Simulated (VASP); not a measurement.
# TaN in VASP: notebook

Runs on TaN. Level: PBEsol. Tasks: single point.

Program: VASP 6.6.1. These are calculated values, not measurements. Logs are shortened: lines on timing, memory, paths and dates and some standing lists are left out, and cuts for length are marked.

## Step 1: The cell of the first run

Symmetry: Fm-3m, No. 225, cubic system. The conventional cell has a = 4.413 Å, b = 4.413 Å, c = 4.413 Å, α = 90.00°, β = 90.00°, γ = 90.00°. Ta (site symmetry m-3m) has 6 N at 2.21 Å within 2.9 Å. Within 2.9 Å of N (site symmetry m-3m) lie 6 Ta at 2.21 Å.

## Step 2: Single point, PBEsol (10.75 Å³/atom)

Input file INCAR:

```
  PREC = Accurate
  ENCUT = 520
  EDIFF = 1E-7
  ISMEAR = 0
  SIGMA = 0.15
  LREAL = False
  LASPH = True
  NELM = 80
  ALGO = Normal
  ISIF = 2
  LWAVE = False
  LCHARG = True
  GGA = PS
  LELF = True
  LVHAR = True
  NBANDS = 15
```

Input file KPOINTS:

```
regular mesh
0
Gamma
  20 20 20
```

Input file POSCAR:

```
TaN
1.0
    0.0000000000      2.2067287105      2.2067287105
    2.2067287105      0.0000000000      2.2067287105
    2.2067287105      2.2067287105      0.0000000000
Ta N
1 1
Direct
    0.5000000000      0.5000000000      0.5000000000
    0.0000000000      0.0000000000      0.0000000000
```

Potentials or basis: VASP PAW PBE potentials, release 64 (Ta_pv, N).

Run with:

```bash
cat potpaw_PBE.64/Ta_pv/POTCAR potpaw_PBE.64/N/POTCAR > POTCAR
mpirun -np 1 vasp_std > vasp.out
```

OUTCAR:

```text
PREC = Accurate
   ENCUT = 520
   EDIFF = 1E-7
   ISMEAR = 0
   LREAL = False
   LASPH = True
   NELM = 80
   ISIF = 2
   GGA = PS

 ion  position               nearest neighbor table
   1  0.500  0.500  0.500-   2 2.21   2 2.21   2 2.21   2 2.21   2 2.21   2 2.21
   2  0.000  0.000  0.000-   1 2.21   1 2.21   1 2.21   1 2.21   1 2.21   1 2.21

  LATTYP: Found a face centered cubic cell.
 ALAT       =     4.4134574210

  Lattice vectors:

 A1 = (   0.0000000000,   2.2067287105,   2.2067287105)
 A2 = (   2.2067287105,   0.0000000000,   2.2067287105)
 A3 = (   2.2067287105,   2.2067287105,   0.0000000000)

Analysis of symmetry for initial positions (statically):
=====================================================================
 Subroutine PRICEL returns:
 Original cell was already a primitive cell.

 Routine SETGRP: Setting up the symmetry group for a
 face centered cubic supercell.

 Subroutine GETGRP returns: Found 48 space group operations
 (whereof 48 operations were pure point group operations)
 out of a pool of 48 trial point group operations.

The static configuration has the point symmetry O_h .

Analysis of symmetry for dynamics (positions and initial velocities):
=====================================================================
 Subroutine PRICEL returns:
 Original cell was already a primitive cell.

 Routine SETGRP: Setting up the symmetry group for a
 face centered cubic supercell.

 Subroutine GETGRP returns: Found 48 space group operations
 (whereof 48 operations were pure point group operations)
 out of a pool of 48 trial point group operations.

The dynamic configuration has the point symmetry O_h .

 Subroutine INISYM returns: Found 48 space group operations
 (whereof 48 operations are pure point group operations),
 and found     1 'primitive' translations

----------------------------------------------------------------------------------------

                                     Primitive cell

  volume of cell :      21.4920

  direct lattice vectors                    reciprocal lattice vectors
     0.000000000  2.206728711  2.206728711    -0.226579732  0.226579732  0.226579732
     2.206728711  0.000000000  2.206728711     0.226579732 -0.226579732  0.226579732
     2.206728711  2.206728711  0.000000000     0.226579732  0.226579732 -0.226579732

  length of vectors
     3.120785671  3.120785671  3.120785671     0.392447608  0.392447608  0.392447608

  position of ions in fractional coordinates (direct lattice)
     0.500000000  0.500000000  0.500000000
     0.000000000  0.000000000  0.000000000

  ion indices of the primitive-cell ions
   primitive index   ion index
                 1           1
                 2           2

----------------------------------------------------------------------------------------

 KPOINTS: regular mesh

Automatic generation of k-mesh.
 Grid dimensions read from file:
 generate k-points for:   20   20   20

 Generating k-lattice:

  Cartesian coordinates                     Fractional coordinates (reciprocal lattice)
    -0.011328987  0.011328987  0.011328987     0.050000000  0.000000000  0.000000000
     0.011328987 -0.011328987  0.011328987     0.000000000  0.050000000  0.000000000
     0.011328987  0.011328987 -0.011328987     0.000000000  0.000000000  0.050000000

  Length of vectors
     0.019622380  0.019622380  0.019622380

  Shift w.r.t. Gamma in fractional coordinates (k-lattice)
     0.000000000  0.000000000  0.000000000

 Subroutine IBZKPT returns following result:
 ===========================================

 Found    256 irreducible k-points:

 Following reciprocal coordinates:
            Coordinates               Weight
  0.000000  0.000000  0.000000      1.000000
  0.050000  0.000000  0.000000      8.000000
  0.100000  0.000000  0.000000      8.000000
  0.150000  0.000000  0.000000      8.000000
  0.200000  0.000000  0.000000      8.000000
  0.250000  0.000000  0.000000      8.000000
[... 16 lines left out ...]
 -0.400000  0.050000  0.000000     24.000000
 -0.350000  0.050000  0.000000     24.000000
 [... further k-points ...]
   k-points           NKPTS =    256   k-points in BZ     NKDIM =    256   number of bands    NBANDS=     15
   number of dos      NEDOS =    301   number of ions     NIONS =      2
   total plane-waves  NPLWV =  13824
   dimension x,y,z NGX =    24 NGY =   24 NGZ =   24
   dimension x,y,z NGXF=    48 NGYF=   48 NGZF=   48
   ions per type =               1   1
   NGX,Y,Z   is equivalent  to a cutoff of  12.78, 12.78, 12.78 a.u.
   NGXF,Y,Z  is equivalent  to a cutoff of  25.57, 25.57, 25.57 a.u.
 SYSTEM =  unknown system
   PREC   = accura    normal or accurate (medium, high low for compatibility)
   ISTART =      0    job   : 0-new  1-cont  2-samecut
   ICHARG =      2    charge: 1-file 2-atom 10-const
   ISPIN  =      1    spin polarized calculation?
   LNONCOLLINEAR =      F non collinear calculations
   LSORBIT =      F    spin-orbit coupling
   LASPH  =      T    aspherical Exc in radial PAW
   ENCUT  =  520.0 eV  38.22 Ry    6.18 a.u.   5.80  5.80  5.80*2*pi/ulx,y,z
   NELM   =     80;   NELMIN=  2; NELMDL= -5     # of ELM steps
   EDIFF  = 0.1E-06   stopping-criterion for ELM
   LREAL  =      F    real-space projection
   EDIFFG = 0.1E-05   stopping-criterion for IOM
   NSW    =      0    number of steps for IOM
   IBRION =     -1    ionic relax: 0-MD 1-quasi-New 2-CG
   NFREE  =      0    steps in history (QN), initial steepest desc. (CG)
   ISIF   =      2    stress and relaxation
   ISYM   =      2    0-nonsym 1-usesym 2-fastsym
   POTIM  = 0.5000    time-step for ionic-motion
   TEBEG  =    0.0;   TEEND  =   0.0 temperature during run
   PSTRESS=    0.0 pullay stress
   NELECT =      16.0000    total number of electrons
   NUPDOWN=      -1.0000    fix difference up-down
   EMIN   =  10.00;   EMAX   =-10.00  energy-range for DOS
   EFERMI =   0.00;   METHOD = LEGACY
   ISMEAR =     0;   SIGMA  =   0.15  broadening in eV -4-tet -1-fermi 0-gaus
   EFERMI_NEDOS =   21; number of points for ismear=-14 and -15
   IALGO  =     38    algorithm
   IMIX   =      4    mixing-type and parameters
     AMIX     =   0.40;   BMIX     =  1.00
     AMIX_MAG =   1.60;   BMIX_MAG =  1.00
  volume/ion in A,a.u.               =      10.75        72.52
  Fermi-wavevector in a.u.,A,eV,Ry     =   1.483733  2.803850 29.952748  2.201465
  Thomas-Fermi vector in A             =   2.597358
   LORBIT       =      0    0 simple, 1 ext, 2 COOP (PROOUT), +10 PAW based schemes
   GGA     = PS    functional components
   LHFCALC =     F    Hartree Fock is set to
   AEXX    =    0.0000 exact exchange contribution
   IVDW    =     0    specifies the selected vdW correction
   LEPSILON=     F    determine dielectric tensor
   LRPA    =     F    only Hartree local field effects (RPA)
 non-spin polarized calculation
 Gauss-broadening in eV      SIGMA  =   0.15
  energy-cutoff  :      520.00
  volume of cell :       21.49
 maximum number of plane-waves:       604
   NGX = 11   NGY = 11   NGZ = 11

 number of electron      16.0000003 magnetization

 Free energy of the ion-electron system (eV)
  ---------------------------------------------------
  ext. energy  EPLUGINS =         0.00000000
  ---------------------------------------------------
  free energy    TOTEN  =       -23.20671148 eV

  energy without entropy =      -23.19820761  energy(sigma->0) =      -23.20245955

 E-fermi :   9.2435     XC(G=0): -13.5306

 val. band max:        9.2211976541   @ k =   0.4500   0.1000   0.0000
 cond. band min:       9.2598475196   @ k =  -0.4500   0.2000   0.1000
 fundamental gap:      0.0386498654
 Fermi energy:         9.2435039403

 k-point     1 :       0.0000    0.0000    0.0000
  band No.  band energies     occupation
      1     -26.4733      2.00000
      2     -26.4733      2.00000
      3     -26.4733      2.00000
      4      -9.4617      2.00000
      5       5.4933      2.00000
      6       5.4933      2.00000
      7       5.4933      2.00000
      8       7.1557      2.00000
      9       7.1557      2.00000
     10       7.1557      2.00000
     11       9.2778      0.74652
     12       9.2778      0.74652
     13      10.7061      0.00000
     14      18.6270      0.00000
     15      21.5897      0.00000

 k-point     2 :       0.0500    0.0000    0.0000
  band No.  band energies     occupation
      1     -26.4952      2.00000
      2     -26.4753      2.00000
      3     -26.4753      2.00000
      4      -9.4012      2.00000
      5       5.1441      2.00000
      6       5.2635      2.00000
      7       5.2635      2.00000
      8       7.2609      2.00000
      9       7.2609      2.00000
     10       7.3172      2.00000
     11       9.5353      0.00594
     12       9.5353      0.00594
     13      10.8974      0.00000
     14      18.8150      0.00000
     15      21.5895      0.00000

 k-point     3 :       0.1000    0.0000    0.0000
  band No.  band energies     occupation
      1     -26.5582      2.00000
      2     -26.4812      2.00000
      3     -26.4812      2.00000
      4      -9.2240      2.00000
      5       4.3805      2.00000
      6       4.7434      2.00000
      7       4.7434      2.00000
      8       7.5125      2.00000
      9       7.5125      2.00000
     10       7.5876      2.00000
     11      10.1975      0.00000
     12      10.1975      0.00000
     13      11.4106      0.00000
     14      19.3518      0.00000
     15      21.5890      0.00000
[... 343 lines left out ...]
 k-point    23 :      -0.4000    0.0500    0.0000
  band No.  band energies     occupation
      1     -27.2414      2.00000
      2     -26.5690      2.00000
      3     -26.5459      2.00000
      4      -6.7498      2.00000
      5      -0.6269      2.00000
      6       1.8628      2.00000
      7       1.9925      2.00000
      8      10.1740      0.00000
      9      10.5465      0.00000
     10      11.1066      0.00000
     11      13.8268      0.00000
     12      15.7543      0.00000
     13      16.4105      0.00000
     14      20.5679      0.00000
     15      21.6310      0.00000

 k-point    24 :      -0.3500    0.0500    0.0000
  band No.  band energies     occupation
      1     -27.1663      2.00000
      2     -26.5639      2.00000
      3     -26.5348      2.00000
      4      -7.1006      2.00000
      5      -0.1207      2.00000
      6       2.0478      2.00000
      7       2.2522      2.00000
      8       9.5289      0.00713
      9       9.9830      0.00000
     10      10.7437      0.00000
     11      14.0002      0.00000
     12      15.0495      0.00000
     13      15.7952      0.00000
     14      20.7973      0.00000
     15      21.6356      0.00000

 [... further k-points ...]

------------------------ aborting loop because EDIFF is reached ----------------------------------------

  FORCE on cell =-STRESS in cart. coord.  units (eV):
  Direction    XX          YY          ZZ          XY          YZ          ZX
  --------------------------------------------------------------------------------------
  -------------------------------------------------------------------------------------
  Total       -1.0519452     -1.0519452     -1.0519452      0.0000000     -0.0000000      0.0000000
  in kB      -78.4200066    -78.4200066    -78.4200066      0.0000000     -0.0000000      0.0000000
  external PRESSURE =     -78.4200066 kB  Pullay stress =       0.0000000 kB

 VOLUME and BASIS-vectors are now :
 -----------------------------------------------------------------------------
  energy-cutoff  :      520.00
  volume of cell :       21.49
      direct lattice vectors                 reciprocal lattice vectors
     0.000000000  2.206728711  2.206728711    -0.226579732  0.226579732  0.226579732
     2.206728711  0.000000000  2.206728711     0.226579732 -0.226579732  0.226579732
     2.206728711  2.206728711  0.000000000     0.226579732  0.226579732 -0.226579732

 POSITION                                       TOTAL-FORCE (eV/Angst)
 -----------------------------------------------------------------------------------
      2.20673      2.20673      2.20673        -0.000000     -0.000000     -0.000000
      0.00000      0.00000      0.00000         0.000000      0.000000      0.000000
 -----------------------------------------------------------------------------------
    total drift:                                0.000000     -0.000000     -0.000000

  FREE ENERGIE OF THE ION-ELECTRON SYSTEM (eV)
  ---------------------------------------------------
  free  energy   TOTEN  =       -23.2067114815 eV

  energy  without entropy=      -23.1982076086  energy(sigma->0) =      -23.20245955
```

It took 31 s on 1 thread of Intel Xeon 6975P-C (Granite Rapids), shared host; peak memory 0.2 GiB.

What came out:

```
Free energy            : -23.2067 eV
Pressure               : -7.8 GPa
Band gap on the k mesh : zero (bands 8 and 9 overlap by 3.97 eV)
```

Caveat: the cell stands under tension; the PAW data sets were made with another functional, which shifts forces and pressure a little; spin-orbit coupling is left out, which moves the levels of the heavy elements.

## Step 3: Single point, PBEsol (11.03 Å³/atom)

This run uses another cell than the first one, of 11.03 Å³/atom.

Input file INCAR:

```
PREC = Accurate
ENCUT = 520
EDIFF = 1E-6
ISMEAR = 0
SIGMA = 0.15
LREAL = False
LASPH = True
NELM = 80
ALGO = Normal
ISIF = 2
LWAVE = False
LCHARG = False
GGA = PS
NBANDS = 15
```

Input file KPOINTS:

```
Automatic mesh
0
Gamma
  20 20 20
```

Input file POSCAR:

```
TaN
1.0
    0.0000000000      2.2256636492      2.2256636492
    2.2256636492      0.0000000000      2.2256636492
    2.2256636492      2.2256636492      0.0000000000
Ta N
1 1
Direct
    0.5000000000      0.5000000000      0.5000000000
    0.0000000000      0.0000000000      0.0000000000
```

Potentials or basis: VASP PAW PBE potentials, release 64 (Ta_pv, N).

Run with:

```bash
cat potpaw_PBE.64/Ta_pv/POTCAR potpaw_PBE.64/N/POTCAR > POTCAR
mpirun -np 1 vasp_std > vasp.out
```

It took 25 s on 1 thread of Intel Xeon 6975P-C (Granite Rapids), shared host; peak memory 0.21 GiB.

It converged, with:

```
Free energy            : -23.1660 eV
Pressure               : -15.6 GPa
Band gap on the k mesh : zero (bands 8 and 9 overlap by 3.82 eV)
```

Levels at points of the mesh, in eV from the Fermi level:
```
           k point  band 5  band 6  band 7  band 8  band 9  band 10  band 11  band 12
(0.00, 0.00, 0.00)   -3.68   -3.68   -3.68   -2.02   -2.02    -2.02     0.03     0.03
(0.50, 0.00, 0.00)  -10.09   -7.31   -7.31    1.81    1.81     1.91     3.70     7.19
(0.50, 0.50, 0.00)   -6.54   -5.24   -4.51   -4.51    1.98     3.37     3.37     4.20
```

Caveat: the cell stands under tension; the PAW data sets were made with another functional, which shifts forces and pressure a little; spin-orbit coupling is left out, which moves the levels of the heavy elements.

## Step 4: Single point, PBEsol (11.30 Å³/atom)

This run uses another cell than the first one, of 11.30 Å³/atom.

Input file INCAR:

```
SYSTEM = TaN
PREC     = Accurate       ! precision mode
ENCUT    = 520            ! plane-wave cutoff, eV
EDIFF    = 1E-6           ! SCF threshold, eV
ISMEAR   = 0              ! smearing method
SIGMA    = 0.15           ! smearing width, eV
LREAL    = .False.        ! projectors in reciprocal space
LASPH    = .True.         ! aspherical terms in the spheres
NELM     = 100            ! most SCF steps
ALGO     = Normal         ! electronic algorithm
ISIF     = 2              ! what is computed and relaxed
LWAVE    = .False.        ! write WAVECAR
LCHARG   = .False.        ! write CHGCAR
GGA      = PS             ! functional
NBANDS   = 15             ! bands
```

Input file KPOINTS:

```
regular mesh
0
Gamma
  20 20 20
  0 0 0
```

Input file POSCAR:

```
TaN
1.0
    0.0000000000      2.2442817761      2.2442817761
    2.2442817761      0.0000000000      2.2442817761
    2.2442817761      2.2442817761      0.0000000000
Ta N
1 1
Direct
    0.5000000000      0.5000000000      0.5000000000
    0.0000000000      0.0000000000      0.0000000000
```

Run with:

```bash
cat potpaw_PBE.64/Ta_pv/POTCAR potpaw_PBE.64/N/POTCAR > POTCAR
mpirun -np 1 vasp_std > vasp.out
```

It took 24 s on 1 thread of Intel Xeon 6975P-C (Granite Rapids), shared host; peak memory 0.21 GiB.

It converged, with:

```
Free energy            : -23.1000 eV
Pressure               : -22.4 GPa
Band gap on the k mesh : zero (bands 8 and 9 overlap by 3.69 eV)
```

Levels at points of the mesh, in eV from the Fermi level:
| k point | band 5 | band 6 | band 7 | band 8 | band 9 | band 10 | band 11 | band 12 |
| --- | --- | --- | --- | --- | --- | --- | --- | --- |
| (0.00, 0.00, 0.00) | -3.60 | -3.60 | -3.60 | -1.95 | -1.95 | -1.95 | 0.02 | 0.02 |
| (0.50, 0.00, 0.00) | -9.88 | -7.13 | -7.13 | 1.74 | 1.74 | 1.83 | 3.62 | 6.94 |
| (0.50, 0.50, 0.00) | -6.47 | -5.07 | -4.45 | -4.45 | 1.91 | 3.24 | 3.24 | 3.95 |

Caveat: the cell stands under tension; the PAW data sets were made with another functional, which shifts forces and pressure a little; spin-orbit coupling is left out, which moves the levels of the heavy elements.

## Step 5: Single point, PBEsol (9.63 Å³/atom)

This run uses another cell than the first one, of 9.63 Å³/atom.

Input file INCAR:

```
PREC = Accurate ; ENCUT = 520
EDIFF = 1E-6 ; ISMEAR = 0
SIGMA = 0.15 ; LREAL = False
LASPH = True ; NELM = 80
ALGO = Normal ; ISIF = 2
LWAVE = False ; LCHARG = False
GGA = PS ; NBANDS = 15
```

Input file KPOINTS:

```
Automatic mesh
0
Gamma
  20 20 20
```

Input file POSCAR:

```
TaN
1.0
    0.0868706040      2.1717650992      2.1717650992
    2.1717650992      0.0868706040      2.1717650992
    2.1717650992      2.1717650992      0.0868706040
Ta N
1 1
Direct
    0.5000000000      0.5000000000      0.5000000000
    0.0000000000      0.0000000000      0.0000000000
```

Run with:

```bash
cat potpaw_PBE.64/Ta_pv/POTCAR potpaw_PBE.64/N/POTCAR > POTCAR
mpirun -np 1 vasp_std > vasp.out
```

It took 71 s on 1 thread of Intel Xeon 6975P-C (Granite Rapids), shared host; peak memory 0.33 GiB.

Results (log left out):

| Item | Value |
| --- | --- |
| Free energy | -23.0026 eV |
| Pressure | 37.8 GPa |
| Band gap on the k mesh | zero (bands 8 and 9 overlap by 3.97 eV) |

Stress tensor (GPa, compression positive):
```
37.80 -2.97 -2.97
-2.97 37.80 -2.97
-2.97 -2.97 37.80
```

Levels at points of the mesh, in eV from the Fermi level:
| k point | band 5 | band 6 | band 7 | band 8 | band 9 | band 10 | band 11 | band 12 |
| --- | --- | --- | --- | --- | --- | --- | --- | --- |
| (0.00, 0.00, 0.00) | -4.25 | -3.86 | -3.86 | -3.11 | -2.05 | -2.05 | 0.17 | 0.17 |
| (0.50, 0.00, 0.00) | -11.17 | -8.71 | -8.04 | 1.25 | 2.97 | 3.12 | 4.17 | 8.69 |
| (0.50, 0.50, 0.00) | -6.74 | -6.17 | -4.90 | -4.59 | 2.40 | 4.03 | 4.33 | 5.68 |
| (0.50, 0.50, 0.50) | -11.20 | -7.83 | -7.83 | 1.92 | 1.92 | 2.01 | 4.46 | 8.29 |

Caveat: the cell stands under pressure; the PAW data sets were made with another functional, which shifts forces and pressure a little; spin-orbit coupling is left out, which moves the levels of the heavy elements.

## Step 6: Summary

```tsv
cell	gap on the mesh (eV)	pressure (GPa)
a = 3.121 Å, angles 60.0°, 2 atoms	none	-7.8
a = 3.148 Å, angles 60.0°, 2 atoms	none	-15.6
a = 3.174 Å, angles 60.0°, 2 atoms	none	-22.4
a = 3.073 Å, angles 57.3°, 2 atoms	none	37.8
```

Alike in all rows: task single point; level PBEsol; potentials or basis VASP PAW PBE potentials, release 64 (Ta_pv, N); no spin polarisation; k mesh 20 × 20 × 20; cutoff (eV) 520; smearing gaussian 0.15 eV.

Caveats: the PAW data sets were made with another functional, which shifts forces and pressure a little; spin-orbit coupling is left out, which moves the levels of the heavy elements; the cell stands under tension (at least some runs); the cell stands under pressure (at least some runs).

Absolute energies hang on the potentials; compare differences alone.

The gap in the log of VASP goes by the Fermi energy; the results here count the filled bands.